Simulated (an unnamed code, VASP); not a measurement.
MgZn4O in VASP and in the unnamed code

INCAR

```
ALGO = Normal ; EDIFF = 1E-7
EDIFFG = -0.08 ; ENCUT = 600
GGA = PE ; IBRION = 2
ISIF = 3 ; ISMEAR = 0
LASPH = T ; LCHARG = F
LREAL = F ; LWAVE = F
NELM = 80 ; NSW = 36
PREC = Accurate ; SIGMA = 0.2
```

Contents of KPOINTS:

```
k-points
0
Gamma
  4 4 4
```

File POSCAR:

```
MgZn4O
1.0
   -2.7328877800      2.7328877800      3.2857987000
    2.7328877800     -2.7328877800      3.2857987000
    2.7328877800      2.7328877800     -3.2857987000
Mg Zn O
1 4 1
Direct
    0.5000000000      0.5000000000      0.0000000000
    0.7500000000      0.2500000000      0.5000000000
    0.4988544900      0.9988544900      0.5000000000
    0.0011455100      0.5011455100      0.5000000000
    0.2500000000      0.7500000000      0.5000000000
    0.0000000000      0.0000000000      0.0000000000
```

Input for the unnamed code:

```yaml
crystal:
  lattice:
    - [-2.73288778, 2.73288778, 3.2857987]
    - [2.73288778, -2.73288778, 3.2857987]
    - [2.73288778, 2.73288778, -3.2857987]
  atoms:
    - { symbol: Mg, position: [0.5, 0.5, 0.0] }
    - { symbol: Zn, position: [0.75, 0.25, 0.5] }
    - { symbol: Zn, position: [0.49885449, 0.99885449, 0.5] }
    - { symbol: Zn, position: [0.00114551, 0.50114551, 0.5] }
    - { symbol: Zn, position: [0.25, 0.75, 0.5] }
    - { symbol: O, position: [0.0, 0.0, 0.0] }
basis:
  ecutwfc: 420
kpoints:
  mp_grid: { grid: [4, 4, 4] }
hamiltonian:
  xc: pbe
scf:
  occupations: { method: gaussian, width: 0.2 }
  lower_state_search: "off"
output:
  forces: true
  stress: true
  eigenvalues: true
relax:
  adjacent_minimum: "off"
  f_tol: 0.08
  max_steps: 16
  cell: { stress_tol: 0.8 }
```

Alike in both runs: task relaxation of cell and atoms; functional PBE; k mesh 4 × 4 × 4; occupations gaussian, width 0.2 eV; no spin polarisation.

|  | VASP | unnamed code |
| --- | --- | --- |
| version | VASP 6.6.1 | unnamed code |
| potentials or method | VASP PAW PBE potentials, release 64 (Mg, Zn, O), cutoff 600 eV | scalar-relativistic, plane waves, PAW |
| valence electrons in the cell | 56 | 64 |

|  | VASP | unnamed code | unnamed code less VASP |
| --- | --- | --- | --- |
| gap on the k mesh at the Fermi level, each at its own relaxed structure (eV) | none | none | - |
| relaxed volume (Å³/atom) | 19.54 | 19.98 | +0.440 |
| relaxed cell length with the largest relative difference (Å) | 5.942 | 6.029 | +0.0875 |

A gap of «none» marks a metal or a gap that the smearing closes. VASP's potentials hold 56 valence electrons a cell and the unnamed code's 64, so a difference there can come from the potentials and not from the codes.

The k mesh is coarse, so the values compare programs but aren't converged. Noted on VASP's run: the volume moved by over 15 %.

Run times:

- unnamed code: 211 s of wall time on 1 thread of an Intel Xeon at 2.5 GHz (Skylake/Cascade Lake), started by `dft run input.yaml --threads 1 --pin off --max-ram 2560MiB --backend cpu --events-out ev --progress --plain --runs-dir out`.

Each time is that of a single run on a host shared with other jobs, which can slow it. The unnamed code's time covers its whole relaxation, of 15 steps. The unnamed code was a development build. These times show the scale of the cost.
